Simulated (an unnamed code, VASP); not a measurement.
# One calculation of Co, two programs

Contents of INCAR:

```
SYSTEM = Co
ALGO = Normal
EDIFF = 1E-6
ENCUT = 520
GGA = PE
ISIF = 2
ISMEAR = -1
ISPIN = 2
LASPH = .TRUE.
LCHARG = .FALSE.
LMAXMIX = 4
LORBIT = 11
LREAL = .FALSE.
LWAVE = .FALSE.
MAGMOM = 1.69 1.69
NBANDS = 20
NELM = 150
PREC = Accurate
SIGMA = 0.05
```

The input KPOINTS:

```
k-points
0
G
  21 21 11
  0 0 0
```

POSCAR

```
Co
1.0
    2.4935221926      0.0000000000      0.0000000000
   -1.2467610963      2.1594535637      0.0000000000
    0.0000000000      0.0000000000      4.0277844638
Co
2
Direct
    0.3333333333      0.6666666667      0.2500000000
    0.6666666667      0.3333333333      0.7500000000
```

Input for the unnamed code:

```yaml
crystal:
  lattice:
    - [2.4935221926, 0.0, 0.0]
    - [-1.2467610963, 2.1594535637, 0.0]
    - [0.0, 0.0, 4.0277844638]
  atoms:
    - { symbol: Co, position: [0.3333333333, 0.6666666667, 0.25], spin: 1.69 }
    - { symbol: Co, position: [0.6666666667, 0.3333333333, 0.75], spin: 1.69 }
hamiltonian:
  xc: pbe
  pseudopotentials:
    kind: paw
    paw:
      Co: "pseudopotentials/Co.paw"
basis:
  ecutwfc: 420
  fft_grid_basis: typed
kpoints:
  mp_grid: { grid: [21, 21, 11], shift: [0, 0, 0] }
magnetization:
  spin_polarized: true
scf:
  occupations: { method: fermi_dirac, width: 0.05 }
  lower_state_search: "off"
output:
  stress: true
```

Alike in both runs: task single point; functional PBE; k mesh 21 × 21 × 11; occupations fermi-dirac, width 0.05 eV; collinear spin.

```csv
,VASP,unnamed code
version,VASP 6.6.1,unnamed code
potentials or method,"VASP PAW PBE potentials, release 64 (Co)","plane waves (420 eV) with PAW, scalar-relativistic"
plane-wave cutoff (eV),520,420
valence electrons in the cell,18,34
```

The unnamed code gave:

* pressure (GPa): 0.2
* traceless stress, the component that is largest in VASP (GPa): 0.16
* net moment per atom (μB): 1.61
* size of the moment on the site where the two differ most (μB): 1.68

**Question.** Which values does VASP return?

**Answer.** Pressure (GPa): -0.6; traceless stress, the component that is largest in VASP (GPa): 0.08; net moment per atom (μB): 1.59; size of the moment on the site where the two differ most (μB): 1.61.

Site moments also hang on the region over which each program counts them. VASP's potentials hold 18 valence electrons a cell and the unnamed code's 34, so a difference there can come from the potentials and not from the codes.

Run times:

- unnamed code: 40 s of wall time on 1 thread of an Intel Xeon Platinum 8259CL (Skylake/Cascade Lake), started by `dft run input.yaml --threads 1 --pin off --max-ram 3584MiB --backend cpu --events-out ev --progress --plain --runs-dir out`.

Each time is that of a single run on a host shared with other jobs, which can slow it. A run may also have computed things that aren't shown. The unnamed code was a development build.
